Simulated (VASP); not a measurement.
Runs of VASP 6.6.1 on RaGe. The structure is that of space group Pm-3m (No. 221), or close to it. The cells are those of the table. 

| cell | k mesh | smearing | gap on the mesh (eV) | pressure (GPa) |
| --- | --- | --- | --- | --- |
| a = 4.025 Å, 2 atoms | 8 × 8 × 8 | gaussian 0.05 eV | none | 1.3 |
| a = 4.142 Å, 2 atoms | 4 × 4 × 4 | gaussian 0.05 eV | none | (a) |
| a = 4.080 Å, 2 atoms | 8 × 8 × 8 | gaussian 0.05 eV | none | 0.0 |
| a = 4.286 Å, 2 atoms | 4 × 4 × 4 | gaussian 0.05 eV | none | -3.6 |
| a = 4.080 Å, 2 atoms | 4 × 4 × 4 | gaussian 0.05 eV | none | 0.0 |
| a = 4.435 Å, 2 atoms | 4 × 4 × 4 | gaussian 0.05 eV | none | (c) |
| a = 4.360 Å, 2 atoms | 4 × 4 × 4 | gaussian 0.05 eV | none | -4.2 |
| a = 4.053 Å, 2 atoms | 8 × 8 × 8 | gaussian 0.05 eV | none | 0.6 |
| a = 4.214 Å, 2 atoms | 4 × 4 × 4 | gaussian 0.05 eV | none | -2.6 |
| a = 4.487 Å, 2 atoms | 4 × 4 × 4 | gaussian 0.05 eV | none | -5.1 |
| a = 4.080 Å, 2 atoms | 8 × 8 × 8, shifted | methfessel-paxton 0.05 eV | none | (b) |

Alike in all rows: task single point; level PBEsol; potentials or basis VASP PAW PBE potentials, release 64 (Ra_sv, Ge_d); no spin polarisation; cutoff (eV) 500.

Task: Estimate the missing entries.

Result: (a) -1.4; (b) -0.2; (c) -4.9.

Caveats: some runs use coarse meshes; the PAW data sets were made with another functional, which shifts forces and pressure a little; spin-orbit coupling is left out, which moves the levels of the heavy elements; the cell stands under tension (at least some runs).

A k mesh can miss the band edges, and the runs leave out spin-orbit coupling on Ge, Ra.

A gap of «none» marks levels without a gap at the run's occupations.

Timing: 11 timed runs behind this (PBEsol single point; inputs of 2 atoms) took 8 to 23 s of wall time each (median 9.2 s), on one MPI rank of AMD EPYC 9R45 (Zen 5). Launch command: `mpirun -np 1 vasp_std > vasp.out`. The hosts were shared with other jobs, which can slow a run.
